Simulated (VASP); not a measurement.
Here is a VASP 6.6.1 calculation.

The input INCAR:

```
SYSTEM = TaN
  PREC = Accurate
  ENCUT = 520
  EDIFF = 1E-6
  ISMEAR = 0
  SIGMA = 0.15
  LREAL = .FALSE.
  LASPH = .TRUE.
  NELM = 80
  ALGO = Fast
  ISIF = 2
  LWAVE = .FALSE.
  LCHARG = .FALSE.
  GGA = PS
  NBANDS = 24
```

The input KPOINTS:

```
Automatic mesh
0
G
  15 15 8
  0 0 0
```

POSCAR

```
TaN
1.0
    3.3561366325      0.0000000000      0.0000000000
   -1.6780683163      2.5009415010      0.0000000000
    0.0000000000      0.0000000000      6.0516298700
Ta N
2 2
Direct
    0.3333333333      0.6666666667      0.0301041378
    0.6666666667      0.3333333333      0.5301041378
    0.3333333333      0.6666666667      0.3548958622
    0.6666666667      0.3333333333      0.8548958622
```

Potentials or basis: VASP PAW PBE potentials, release 64 (Ta_pv, N).

Command:

```console
$ cat potpaw_PBE.64/Ta_pv/POTCAR potpaw_PBE.64/N/POTCAR > POTCAR
$ mpirun -np 1 vasp_std > vasp.out
```

Q: Estimate the band gap on the k mesh.

A: Zero (bands 16 and 17 overlap by 0.84 eV).

Q: Predict the pressure.

A: 4.9 GPa.

Stress tensor (GPa, compression positive):
```
-14.10   0.00   0.00
  0.00  25.75   0.00
  0.00   0.00   3.14
```

Caveat: the cell differs from its parent crystal (strain +e along x and -e along y +0.0750, strain +e along z and -e/2 along x and y +0.0000); the stress differs along the axes, from -14 to 26 GPa; the PAW data sets were made with another functional, which shifts forces and pressure a little; spin-orbit coupling is left out, which moves the levels of the heavy elements.

Run time: the PBEsol single point behind this (4 atoms in its input) took 8.7 min on one MPI rank of virtual AMD Turin. The host was shared with other jobs, which can slow a run.
